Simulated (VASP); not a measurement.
Here is a VASP 6.6.1 calculation.

Contents of INCAR:

```
ALGO     = Normal         # electronic algorithm
EDIFF    = 1E-7           # SCF threshold, eV
EDIFFG   = -0.08          # ionic threshold
ENCUT    = 600            # plane-wave cutoff, eV
GGA      = PE             # functional
GGA_COMPAT= False        
IBRION   = 2              # ionic algorithm
ISIF     = 3              # what is computed and relaxed
ISMEAR   = 0              # smearing method
LASPH    = True           # aspherical terms in the spheres
LCHARG   = False          # write CHGCAR
LREAL    = False          # projectors in reciprocal space
LWAVE    = False          # write WAVECAR
NELM     = 120            # most SCF steps
NELMIN   = 4            
NSW      = 36             # ionic steps
PREC     = Accurate       # precision mode
SIGMA    = 0.15           # smearing width, eV
```

The input KPOINTS:

```
k-points
0
Gamma
  3 3 2
```

POSCAR

```
Mg3Te2O
1.0
    4.1000000000      0.0000000000      0.0000000000
    0.0000000000      4.1000000000      0.0000000000
    0.0000000000      0.0000000000      7.3000000000
Mg Te O
3 2 1
Direct
    0.0000000000      0.5000000000      0.0000000000
    0.5000000000      0.0000000000      0.0000000000
    0.5000000000      0.5000000000      0.5000000000
    0.0000000000      0.0000000000      0.7500000000
    0.0000000000      0.0000000000      0.2500000000
    0.5000000000      0.5000000000      0.0000000000
```

Potentials or basis: VASP PAW PBE potentials, release 64 (Mg, Te, O).

Launch:

```console
$ cat potpaw_PBE.64/Mg/POTCAR potpaw_PBE.64/Te/POTCAR potpaw_PBE.64/O/POTCAR > POTCAR
$ mpirun -np 1 vasp_std > vasp.out
```

(1) Predict the band gap on the k mesh.

(2) What does it give for the relaxed volume?

(3) Predict the relaxed cell.

Results:

(1) 0.10 eV (least direct gap 0.46 eV).

(2) 22.20 Å³/atom.

(3) a = 4.071 Å, b = 4.071 Å, c = 8.038 Å, α = 90.00°, β = 90.00°, γ = 90.00°.

Caveat: the k points lie up to 0.51 Å⁻¹ apart in the final cell; semilocal functionals underestimate gaps, and a narrow one can read as zero; spin-orbit coupling is left out, which moves the levels of the heavy elements.

Cost: the PBE cell relaxation behind this (6 atoms in its input) took 3.2 min of wall time on one MPI rank of Intel Xeon 8481C. The host was shared with other jobs, which can slow a run.
